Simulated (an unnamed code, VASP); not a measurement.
# Two plane-wave programs on MoS2

POSCAR

```
MoS2
1.0
    3.2274645616      0.0000000000      0.0000000000
   -1.6137322808      2.7950663001      0.0000000000
    0.0000000000      0.0000000000      6.3124734200
Mo S
1 2
Direct
    0.0000000000      0.0000000000      0.5000000000
    0.6666666667      0.3333333333      0.7446806800
    0.3333333333      0.6666666667      0.2553193200
```

The input INCAR.step1:

```
SYSTEM = MoS2
PREC = Accurate ; ENCUT = 520
EDIFF = 1E-5 ; ISMEAR = -1
SIGMA = 0.05 ; LREAL = .False.
LASPH = .True. ; NELM = 100
ALGO = Normal ; ISIF = 2
LWAVE = .True. ; GGA = PE
NBANDS = 20
```

The input INCAR.step2:

```
SYSTEM = MoS2
PREC = Accurate ; ENCUT = 520
EDIFF = 1E-6 ; ISMEAR = -1
SIGMA = 0.05 ; LREAL = .False.
LASPH = .True. ; NELM = 100
ALGO = Normal ; ISIF = 2
LWAVE = .False. ; LCHARG = .True.
GGA = PE ; LHFCALC = .True.
AEXX = 0.2 ; HFSCREEN = 0.2
PRECFOCK = Normal ; LELF = .True.
LVHAR = .True. ; ISTART = 1
NBANDS = 20
```

The input KPOINTS:

```
Automatic mesh
0
Gamma
  5 5 2
  0 0 0
```

The input input.yaml:

```yaml
crystal:
  lattice:
    - [3.2274645616, 0.0, 0.0]
    - [-1.6137322808, 2.7950663001, 0.0]
    - [0.0, 0.0, 6.31247342]
  atoms:
    - { symbol: Mo, position: [0.0, 0.0, 0.5] }
    - { symbol: S, position: [0.6666666667, 0.3333333333, 0.74468068] }
    - { symbol: S, position: [0.3333333333, 0.6666666667, 0.25531932] }
hamiltonian:
  xc: { exchange: pbe, correlation: pbe, exx: { coeff: 0.2, omega: 0.2 } }
  pseudopotentials: { kind: paw }
kpoints:
  mp_grid: { grid: [5, 5, 2] }
scf:
  occupations: { method: fermi_dirac, width: 0.05 }
output:
  forces: true
  stress: true
  eigenvalues: true
  write_density: true
  write_potential: true
  elf: true
  volumetric_format: npy
```

Alike in both runs: task single point; functional PBE-based screened hybrid with a share of 0.2 of exact exchange and HFSCREEN = 0.2; k mesh 5 × 5 × 2; occupations fermi-dirac, width 0.05 eV; no spin polarisation.

```csv
,VASP,unnamed code
version,VASP 6.6.1,unnamed code
potentials or method,"VASP PAW PBE potentials, release 64 (Mo_sv, S)",unnamed-code PAW
plane-wave cutoff (eV),520,420
valence electrons in the cell,26,26
```

|  | VASP | unnamed code | unnamed code less VASP |
| --- | --- | --- | --- |
| gap on the k mesh at the Fermi level (eV) | none | none | - |
| pressure (GPa) | -2.5 | -2.3 | +0.20 |
| traceless stress, the component that is largest in VASP (GPa) | 0.16 | 0.18 | +0.013 |
| rms of the force components (eV/Å) | 0.135 | 0.127 | -0.0081 |

VASP's potentials were made for PBE, not for PBE-based screened hybrid. Atom by atom the forces differ by 0.008 eV/Å (rms over components). A gap of «none» marks a metal or a gap that the smearing closes. The functional is the same, so the differences come from potentials, cutoffs and numerics.

The k mesh is coarse, so the values compare programs but aren't converged.

Time and hardware:

- unnamed code: 8.2 s of wall time on 2 threads of an Intel Xeon 6975P-C (Granite Rapids), started by `dft run input.yaml --threads 2 --pin off --max-ram 5632MiB --backend cpu --events-out ev --progress --plain --runs-dir out`.

Each run was timed once on a host shared with other jobs, which can slow it. A run may also have computed things that aren't shown. The unnamed code was a development build. These times show the scale of the cost.
